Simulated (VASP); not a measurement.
# AlN (P6_3mc) in VASP: a series of runs

AlN is run at these levels: PBE; tasks: single point, relaxation of shape and atoms at fixed volume.

All numbers are computed with VASP 6.6.1; they aren't measurements. Logs are shortened: lines on timing, memory, paths and dates and some standing lists are left out, and cuts for length are marked.

**Experimental background.**

“Self-assembly of well-separated AlN nanowires directly on sputtered metallic TiN films”, 2019, arxiv:1910.07391 quotes, for a bulk crystal of AlN at 10 K: band gap 6.034 eV (an exciton energy, a little under the gap).

The runs below are set against these values where they give the same quantity.

### 1 The cell of the first run

It takes space group P6_3mc (No. 186, hexagonal). Conventional cell: a = 3.217 Å, b = 3.217 Å, c = 5.180 Å, α = 90.00°, β = 90.00°, γ = 120.00°. Within 2.6 Å of Al (site symmetry 3m) lie 4 N at 1.96 to 1.97 Å. Within 2.6 Å of N (site symmetry 3m) lie 4 Al at 1.96 to 1.97 Å.

### 2 Single point, PBE (11.60 Å³/atom)

The input, INCAR:

```
PREC     = Accurate       # precision mode
ENCUT    = 600            # plane-wave cutoff, eV
EDIFF    = 1E-6           # SCF threshold, eV
ISMEAR   = 0              # smearing method
SIGMA    = 0.02           # smearing width, eV
LREAL    = False          # projectors in reciprocal space
LASPH    = True           # aspherical terms in the spheres
NELM     = 120            # most SCF steps
ALGO     = Normal         # electronic algorithm
ISIF     = 2              # what is computed and relaxed
LWAVE    = False          # write WAVECAR
LCHARG   = True           # write CHGCAR
GGA      = PE             # functional
LELF     = True           # ELF
LVHAR    = True         
NBANDS   = 16             # bands
GGA_COMPAT= False
```

The input, KPOINTS:

```
regular mesh
0
Gamma
  9 9 6
```

The input, POSCAR:

```
AlN
1.0
    3.2166435534      0.0000000000      0.0000000000
   -1.6083217767      2.7856950322      0.0000000000
    0.0000000000      0.0000000000      5.1796774967
Al N
2 2
Direct
    0.3333333333      0.6666666667     -0.0002512600
    0.6666666667      0.3333333333      0.4997487400
    0.3333333333      0.6666666667      0.3802512600
    0.6666666667      0.3333333333      0.8802512600
```

Potentials or basis: VASP PAW PBE potentials, release 64 (Al, N).

Launch:

```console
cat potpaw_PBE.64/Al/POTCAR potpaw_PBE.64/N/POTCAR > POTCAR
mpirun -np 1 vasp_std > vasp.out
```

OUTCAR:

```text
PREC = Accurate
   ENCUT = 600
   EDIFF = 1E-6
   ISMEAR = 0
   LREAL = False
   LASPH = True
   NELM = 120
   ISIF = 2
   GGA = PE

 ion  position               nearest neighbor table
   1  0.333  0.667  1.000-   4 1.96   4 1.96   4 1.96   3 1.97   2 3.19   2 3.19   2 3.19   2 3.19
                             2 3.19   2 3.19
   2  0.667  0.333  0.500-   3 1.96   3 1.96   3 1.96   4 1.97   1 3.19   1 3.19   1 3.19   1 3.19
                             1 3.19   1 3.19
   3  0.333  0.667  0.380-   2 1.96   2 1.96   2 1.96   1 1.97
   4  0.667  0.333  0.880-   1 1.96   1 1.96   1 1.96   2 1.97

  LATTYP: Found a hexagonal cell.
 ALAT       =     3.2166435534
 C/A-ratio  =     1.6102740048

  Lattice vectors:

 A1 = (   3.2166435534,   0.0000000000,   0.0000000000)
 A2 = (  -1.6083217767,   2.7856950322,   0.0000000000)
 A3 = (   0.0000000000,   0.0000000000,   5.1796774967)

Analysis of symmetry for initial positions (statically):
=====================================================================
 Subroutine PRICEL returns:
 Original cell was already a primitive cell.

 Routine SETGRP: Setting up the symmetry group for a
 hexagonal supercell.

 Subroutine GETGRP returns: Found 12 space group operations
 (whereof  6 operations were pure point group operations)
 out of a pool of 24 trial point group operations.

The static configuration has the point symmetry C_3v.
 The point group associated with its full space group is C_6v.

Analysis of symmetry for dynamics (positions and initial velocities):
=====================================================================
 Subroutine PRICEL returns:
 Original cell was already a primitive cell.

 Routine SETGRP: Setting up the symmetry group for a
 hexagonal supercell.

 Subroutine GETGRP returns: Found 12 space group operations
 (whereof  6 operations were pure point group operations)
 out of a pool of 24 trial point group operations.

The dynamic configuration has the point symmetry C_3v.
 The point group associated with its full space group is C_6v.

 Subroutine INISYM returns: Found 12 space group operations
 (whereof  6 operations are pure point group operations),
 and found     1 'primitive' translations

----------------------------------------------------------------------------------------

                                     Primitive cell
[... 95 lines left out ...]
   EDIFF  = 0.1E-05   stopping-criterion for ELM
   LREAL  =      F    real-space projection
   EDIFFG = 0.1E-04   stopping-criterion for IOM
   NSW    =      0    number of steps for IOM
   IBRION =     -1    ionic relax: 0-MD 1-quasi-New 2-CG
   NFREE  =      0    steps in history (QN), initial steepest desc. (CG)
   ISIF   =      2    stress and relaxation
   ISYM   =      2    0-nonsym 1-usesym 2-fastsym
   POTIM  = 0.5000    time-step for ionic-motion
   TEBEG  =    0.0;   TEEND  =   0.0 temperature during run
   PSTRESS=    0.0 pullay stress
   NELECT =      16.0000    total number of electrons
   NUPDOWN=      -1.0000    fix difference up-down
   EMIN   =  10.00;   EMAX   =-10.00  energy-range for DOS
   EFERMI =   0.00;   METHOD = LEGACY
   ISMEAR =     0;   SIGMA  =   0.02  broadening in eV -4-tet -1-fermi 0-gaus
   EFERMI_NEDOS =   21; number of points for ismear=-14 and -15
   IALGO  =     38    algorithm
   IMIX   =      4    mixing-type and parameters
     AMIX     =   0.40;   BMIX     =  1.00
     AMIX_MAG =   1.60;   BMIX_MAG =  1.00
  volume/ion in A,a.u.               =      11.60        78.30
  Fermi-wavevector in a.u.,A,eV,Ry     =   1.147894  2.169205 17.927858  1.317660
  Thomas-Fermi vector in A             =   2.284572
   LORBIT       =      0    0 simple, 1 ext, 2 COOP (PROOUT), +10 PAW based schemes
   GGA     = PE    functional components
   LHFCALC =     F    Hartree Fock is set to
   AEXX    =    0.0000 exact exchange contribution
   IVDW    =     0    specifies the selected vdW correction
   LEPSILON=     F    determine dielectric tensor
   LRPA    =     F    only Hartree local field effects (RPA)
 non-spin polarized calculation
 Gauss-broadening in eV      SIGMA  =   0.02
  energy-cutoff  :      600.00
  volume of cell :       46.41
 maximum number of plane-waves:      1570
 NGX is ok and might be reduce to    28

 number of electron      15.9999999 magnetization

 Free energy of the ion-electron system (eV)
  ---------------------------------------------------
  ext. energy  EPLUGINS =         0.00000000
  ---------------------------------------------------
  free energy    TOTEN  =       -29.59891856 eV

  energy without entropy =      -29.59891856  energy(sigma->0) =      -29.59891856

 E-fermi :   5.2982     XC(G=0): -10.4601

 val. band max:        5.1484875752   @ k =   0.0000   0.0000   0.0000
 cond. band min:       8.4836136815   @ k =   0.0000   0.0000   0.0000
 fundamental gap:      3.3351261063
 Fermi energy:         5.2982350665

 k-point     1 :       0.0000    0.0000    0.0000
  band No.  band energies     occupation
      1      -9.3985      2.00000
      2      -7.5827      2.00000
      3      -0.3765      2.00000
      4       4.3935      2.00000
      5       4.3935      2.00000
      6       5.0025      2.00000
[... 433 lines left out ...]
      3       0.9277      2.00000
      4       1.2052      2.00000
      5       1.2052      2.00000
      6       2.7338      2.00000
[... 8 lines left out ...]
     15      17.5993      0.00000
     16      18.8870      0.00000

 [... further k-points ...]

------------------------ aborting loop because EDIFF is reached ----------------------------------------

  FORCE on cell =-STRESS in cart. coord.  units (eV):
  Direction    XX          YY          ZZ          XY          YZ          ZX
  --------------------------------------------------------------------------------------
  -------------------------------------------------------------------------------------
  Total       -4.1658738     -4.1658738     -4.1711719      0.0000000      0.0000000      0.0000000
  in kB     -143.8061504   -143.8061504   -143.9890409      0.0000000      0.0000000      0.0000000
  external PRESSURE =    -143.8671139 kB  Pullay stress =       0.0000000 kB

 VOLUME and BASIS-vectors are now :
 -----------------------------------------------------------------------------
  energy-cutoff  :      600.00
  volume of cell :       46.41
      direct lattice vectors                 reciprocal lattice vectors
     3.216643553  0.000000000  0.000000000     0.310883063  0.179488420  0.000000000
    -1.608321777  2.785695032  0.000000000     0.000000000  0.358976840  0.000000000
     0.000000000  0.000000000  5.179677497     0.000000000  0.000000000  0.193062213

 POSITION                                       TOTAL-FORCE (eV/Angst)
 -----------------------------------------------------------------------------------
     -0.00000      1.85713      5.17838        -0.000000      0.000000      0.005048
      1.60832      0.92857      2.58854         0.000000     -0.000000      0.005048
     -0.00000      1.85713      1.96958        -0.000000      0.000000     -0.005048
      1.60832      0.92857      4.55942         0.000000     -0.000000     -0.005048
 -----------------------------------------------------------------------------------
    total drift:                               -0.000000      0.000000     -0.000608

  FREE ENERGIE OF THE ION-ELECTRON SYSTEM (eV)
  ---------------------------------------------------
  free  energy   TOTEN  =       -29.5989185650 eV

  energy  without entropy=      -29.5989185650  energy(sigma->0) =      -29.59891856
```

It took 60 s on 1 thread of Intel Xeon 8481C, shared host; peak memory 0.19 GiB.

Results:

```
Free energy            : -29.5989 eV
Pressure               : -14.4 GPa
Largest force          : 0.005 eV/Å
Band gap on the k mesh : 3.34 eV
```

Forces on the atoms (eV/Å):
```
Al   0.000  0.000  0.005
Al   0.000  0.000  0.005
N    0.000  0.000 -0.005
N    0.000  0.000 -0.005
```

Caveat: the cell stands under tension.

### 3 Single point, PBE (10.96 Å³/atom)

This run uses another cell than the first one, of 10.96 Å³/atom.

The input, INCAR:

```
SYSTEM = AlN
ALGO = Normal ; EDIFF = 1E-6
ENCUT = 600 ; GGA = PE
GGA_COMPAT = .FALSE. ; ISIF = 2
ISMEAR = 0 ; LASPH = .TRUE.
LCHARG = .FALSE. ; LREAL = .FALSE.
LWAVE = .FALSE. ; NBANDS = 16
NELM = 120 ; PREC = Accurate
SIGMA = 0.02
```

The input, KPOINTS:

```
k-points
0
G
  9 9 6
  0 0 0
```

The input, POSCAR:

```
AlN
1.0
    3.1596889955      0.0000000000      0.0000000000
   -1.5798444977      2.7363709382      0.0000000000
    0.0000000000      0.0000000000      5.0726003526
Al N
2 2
Direct
    0.3333333333      0.6666666667     -0.0006077035
    0.6666666667      0.3333333333      0.4993922965
    0.3333333333      0.6666666667      0.3806077035
    0.6666666667      0.3333333333      0.8806077035
```

Potentials or basis: VASP PAW PBE potentials, release 64 (Al, N).

Launch:

```console
cat potpaw_PBE.64/Al/POTCAR potpaw_PBE.64/N/POTCAR > POTCAR
mpirun -np 1 vasp_std > vasp.out
```

OUTCAR:

```text
SYSTEM = AlN
   EDIFF = 1E-6
   ENCUT = 600
   GGA = PE
   ISIF = 2
   ISMEAR = 0
   LASPH = .TRUE.
   LREAL = .FALSE.
   NELM = 120
   PREC = Accurate

 ion  position               nearest neighbor table
   1  0.333  0.667  0.999-   4 1.92   4 1.92   4 1.92   3 1.93   2 3.12   2 3.12   2 3.12   2 3.12
                             2 3.12   2 3.12
   2  0.667  0.333  0.499-   3 1.92   3 1.92   3 1.92   4 1.93   1 3.12   1 3.12   1 3.12   1 3.12
                             1 3.12   1 3.12
[... 663 lines left out ...]
  --------------------------------------------------------------------------------------
  -------------------------------------------------------------------------------------
  Total       -1.5824148     -1.5824148     -1.5635244     -0.0000000     -0.0000000      0.0000000
  in kB      -57.8070713    -57.8070713    -57.1169864     -0.0000000     -0.0000000      0.0000000
  external PRESSURE =     -57.5770430 kB  Pullay stress =       0.0000000 kB

 VOLUME and BASIS-vectors are now :
 -----------------------------------------------------------------------------
  energy-cutoff  :      600.00
  volume of cell :       43.86
      direct lattice vectors                 reciprocal lattice vectors
     3.159688995  0.000000000  0.000000000     0.316486845  0.182723765  0.000000000
    -1.579844498  2.736370938  0.000000000     0.000000000  0.365447530  0.000000000
     0.000000000  0.000000000  5.072600353     0.000000000  0.000000000  0.197137549

 POSITION                                       TOTAL-FORCE (eV/Angst)
 -----------------------------------------------------------------------------------
     -0.00000      1.82425      5.06952         0.000000     -0.000000      0.005730
      1.57984      0.91212      2.53322        -0.000000      0.000000      0.005730
     -0.00000      1.82425      1.93067        -0.000000     -0.000000     -0.005730
      1.57984      0.91212      4.46697        -0.000000      0.000000     -0.005730
 -----------------------------------------------------------------------------------
    total drift:                               -0.000000      0.000000      0.000077

  FREE ENERGIE OF THE ION-ELECTRON SYSTEM (eV)
  ---------------------------------------------------
  free  energy   TOTEN  =       -29.7600485991 eV

  energy  without entropy=      -29.7600485991  energy(sigma->0) =      -29.76004860
```

Run time: 46 s. Hardware: 1 thread of AMD EPYC (Zen 3), shared host; peak memory 0.16 GiB.

What came out:

* Free energy: -29.7600 eV
* Pressure: -5.8 GPa
* Largest force: 0.006 eV/Å
* Band gap on the k mesh: 3.80 eV

Forces on the atoms (eV/Å):
```
Al   0.000  0.000  0.006
Al   0.000  0.000  0.006
N    0.000  0.000 -0.006
N    0.000  0.000 -0.006
```

Levels at points of the mesh, in eV from the valence-band top:
```tsv
k point	band 5	band 6	band 7	band 8	band 9	band 10	band 11	band 12
(0.00, 0.00, 0.00)	-0.82	-0.18	-0.18	0.00	3.80	6.28	10.22	10.83
(0.00, 0.00, 0.50)	-0.51	-0.51	-0.51	-0.51	6.07	6.07	9.93	9.93
```

Caveat: the cell stands under tension.

### 4 Relaxation of shape and atoms at fixed volume, PBE (10.01 Å³/atom)

This run uses another cell than the first one, of 10.01 Å³/atom.

The input, INCAR:

```
PREC = Accurate ; ENCUT = 600
EDIFF = 1E-7 ; ISMEAR = 0
SIGMA = 0.02 ; LREAL = False
LASPH = True ; NELM = 120
ALGO = Normal ; ISIF = 4
LWAVE = False ; LCHARG = False
GGA = PE ; IBRION = 2
NSW = 50 ; EDIFFG = -0.01
GGA_COMPAT = False ; NELMIN = 4
```

The input, KPOINTS:

```
Automatic mesh
0
Gamma
  9 9 6
```

The input, POSCAR:

```
AlN
1.0
    3.0677464397      0.0000000000      0.0000000000
   -1.5338732198      2.6567463491      0.0000000000
    0.0000000000      0.0000000000      4.9110123942
Al N
2 2
Direct
    0.3333333333      0.6666666667     -0.0009247776
    0.6666666667      0.3333333333      0.4990752224
    0.3333333333      0.6666666667      0.3809247776
    0.6666666667      0.3333333333      0.8809247776
```

Launch:

```console
cat potpaw_PBE.64/Al/POTCAR potpaw_PBE.64/N/POTCAR > POTCAR
mpirun -np 1 vasp_std > vasp.out
```

It took 47 s on 1 thread of Intel Xeon 8481C, shared host; peak memory 0.18 GiB.

Results (log left out):

```yaml
Free_energy: -29.6843 eV
Energy_gained_by_relaxing: 0.1 meV/atom
Ionic_steps: 3
Pressure_after_relaxing: 13.1 GPa
Largest_force_after_relaxing: 0.005 eV/Å
Band_gap_on_the_k_mesh: 4.56 eV
```

Forces in eV/Å, atoms in the order of the input:
```
Al   0.000  0.000 -0.005
Al   0.000  0.000 -0.005
N    0.000  0.000  0.005
N    0.000  0.000  0.005
```

Stress tensor (GPa, compression positive):
```
13.03  0.00  0.00
 0.00 13.03  0.00
 0.00  0.00 13.14
```

The path:
| step | energy change (eV) | largest force (eV/Å) | pressure (GPa) | volume (Å³) |
| --- | --- | --- | --- | --- |
| 1 | 0.0000 | 0.0223 | 13.13 | 40.03 |
| 2 | -0.0002 | 0.0136 | 13.10 | 40.03 |
| 3 | -0.0002 | 0.0047 | 13.07 | 40.03 |

Final structure:
```cif
data_structure
_symmetry_space_group_name_H-M 'P 1'
_symmetry_Int_Tables_number 1
_cell_length_a 3.0709
_cell_length_b 3.0709
_cell_length_c 4.9010
_cell_angle_alpha 90.000
_cell_angle_beta 90.000
_cell_angle_gamma 120.000
_cell_volume 40.03
loop_
_atom_site_label
_atom_site_type_symbol
_atom_site_fract_x
_atom_site_fract_y
_atom_site_fract_z
_atom_site_occupancy
Al1 Al 0.33333 0.66667 0.99863 1
Al2 Al 0.66667 0.33333 0.49863 1
N1 N 0.33333 0.66667 0.38137 1
N2 N 0.66667 0.33333 0.88137 1
```

Levels at points of the mesh, in eV from the valence-band top:
| k point | band 4 | band 5 | band 6 | band 7 | band 8 | band 9 | band 10 | band 11 | band 12 |
| --- | --- | --- | --- | --- | --- | --- | --- | --- | --- |
| (0.00, 0.00, 0.00) | -0.93 | -0.93 | -0.26 | -0.26 | 0.00 | 4.56 | 6.98 | 10.96 | 11.40 |
| (0.00, 0.00, 0.50) | -3.41 | -0.61 | -0.61 | -0.61 | -0.61 | 6.81 | 6.81 | 10.66 | 10.66 |

A k mesh can miss the band edges.

[end of part 1 of 2]
